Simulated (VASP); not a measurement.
## AlAu2: single point with LDA

The system is AlAu2.

```
CELL_PARAMETERS angstrom
-1.65232 1.65232 4.32873
1.65232 -1.65232 4.32873
1.65232 1.65232 -4.32873
ATOMIC_POSITIONS crystal
Al 0.00000 0.00000 0.00000
Au 0.66282 0.66282 0.00000
Au 0.33718 0.33718 0.00000
```

This cell differs from its parent crystal: atoms shifted along a free coordinate, c/a of the conventional cell at fixed volume 2.6198.

```yaml
Program: VASP 6.6.1
Task: single point
Functional: LDA
Potentials_or_basis: VASP PAW LDA potentials, release 64 (Al, Au)
Cutoff: 520 eV
k_mesh: 16 × 16 × 16
Occupations: gaussian, width 0.15 eV
Spin: no spin polarisation
```

```
Pressure               : 0.6 GPa
Largest force          : 0.830 eV/Å
Band gap on the k mesh : zero (an odd number of electrons rules out a gap without spin polarisation)
```

Forces on the atoms (eV/Å):
```
Al   0.000  0.000  0.000
Au   0.000  0.000 -0.830
Au   0.000  0.000  0.830
```

Stress tensor (GPa, compression positive):
```
 1.88  0.00  0.00
 0.00  1.88  0.00
 0.00  0.00 -2.10
```

Levels at points of the mesh, in eV from the Fermi level:
```
           k point  band 10  band 11  band 12  band 13  band 14  band 15
(0.00, 0.00, 0.00)    -4.92    -3.38    -0.93     0.95     6.14     6.14
(0.50, 0.00, 0.00)    -3.35    -3.28    -3.01    -2.27     1.84     7.48
(0.50, 0.50, 0.00)    -3.51    -3.10    -1.26     0.61     1.03     2.30
(0.50, 0.50, 0.50)    -3.66    -3.58    -2.89     2.74     2.74     6.67
```

Wall time 28 min on 1 thread of Intel Xeon 8259CL, with other jobs on the host, peak memory 0.4 GiB.

Caveat: spin-orbit coupling is left out, which moves the levels of the heavy elements.
